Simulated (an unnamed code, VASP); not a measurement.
**Mg in VASP and in the unnamed code**

```
CELL_PARAMETERS angstrom
0.00000 2.21671 2.21671
2.21671 0.00000 2.21671
2.21671 2.21671 0.00000
ATOMIC_POSITIONS crystal
Mg 0.00000 0.00000 0.00000
```

Alike in both runs: functional LDA; k mesh 15 × 15 × 15; occupations fermi-dirac, width 0.1 eV; no spin polarisation.

The unnamed code relaxed the structure, and its values are those at the end. VASP's run is a single point on that final structure, the one shown.

|  | VASP | unnamed code |
| --- | --- | --- |
| version | VASP 6.6.1 | unnamed code |
| potentials or method | VASP PAW LDA potentials, release 64 (Mg) | PAW with the unnamed code's default frozen-core files, scalar-relativistic |
| plane-wave cutoff (eV) | 600 | 420 |
| valence electrons in the cell | 2 | 10 |

|  | VASP | unnamed code | unnamed code less VASP |
| --- | --- | --- | --- |
| pressure (GPa) | -0.3 | 0.0 | +0.32 |

LDA's correlation is that of Perdew and Zunger in VASP and of Perdew and Wang (1992) in the unnamed code. VASP's potentials hold 2 valence electrons a cell and the unnamed code's 10, so a difference there can come from the potentials and not from the codes.

Cost of the runs:

- unnamed code: 3.8 s of wall time on 1 thread of an Intel Xeon Platinum 8375C (Ice Lake), started by `dft run input.yaml --threads 1 --pin off --max-ram 3584MiB --backend cpu --events-out ev --progress --plain --runs-dir out`.

Each time is that of a single run on a host shared with other jobs, which can slow it. The unnamed code's time covers its whole relaxation, of 4 steps. The unnamed code was a development build.
